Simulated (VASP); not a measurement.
Wanted: the native input for a VASP 6.6.1 run.

```yaml
Task: single point
Functional: PBE
Potentials_or_basis: VASP PAW PBE potentials, release 64 (H)
Cutoff: 500 eV
k_mesh: 14 × 14 × 34
Occupations: gaussian, width 0.05 eV
Spin: no spin polarisation
Dipole_correction: no
Further_INCAR_settings: ALGO = Normal; EDIFF = 1e-06; NBANDS = 6
```

The structure of H lies in POSCAR:

```
H
1.0
    2.6763206010      0.0637768044      0.0696060097
    0.0637768044      2.5865243441      0.0170371771
    0.0257575490      0.0063045695      0.9353608309
H
1
Direct
    0.0000000000      0.0000000000      0.5000000000
```

This cell differs from its parent crystal: the cell strained at random.

One way to write it, as run:

INCAR

```
SYSTEM = H
PREC = Accurate
ENCUT = 500
EDIFF = 1E-6
ISMEAR = 0
SIGMA = 0.05
LREAL = .FALSE.
LASPH = .TRUE.
NELM = 120
ALGO = Normal
ISIF = 2
LWAVE = .FALSE.
LCHARG = .FALSE.
GGA = PE
NBANDS = 6
GGA_COMPAT = .FALSE.
```

KPOINTS

```
regular mesh
0
G
  14 14 34
  0 0 0
```

Potentials or basis: VASP PAW PBE potentials, release 64 (H).

The run is started by

```sh
$ cat potpaw_PBE.64/H/POTCAR > POTCAR
$ mpirun -np 1 vasp_std > vasp.out
```

It gave:

```yaml
Pressure: 7.4 GPa
Band_gap_on_the_k_mesh: zero (an odd number of electrons rules out a gap without spin polarisation)
```

Caveat: the cell differs from its parent crystal (the cell strained at random); the stress differs along the axes, from 2 to 18 GPa; an odd number of electrons without spin polarisation forces a metal; a magnetic or distorted state may lie lower.

Wall time 82 s on 1 thread of Intel(R) Xeon(R) Platinum 8259CL CPU @ 2.50GHz (Skylake/Cascade Lake), with other jobs on the host, peak memory 0.19 GiB.
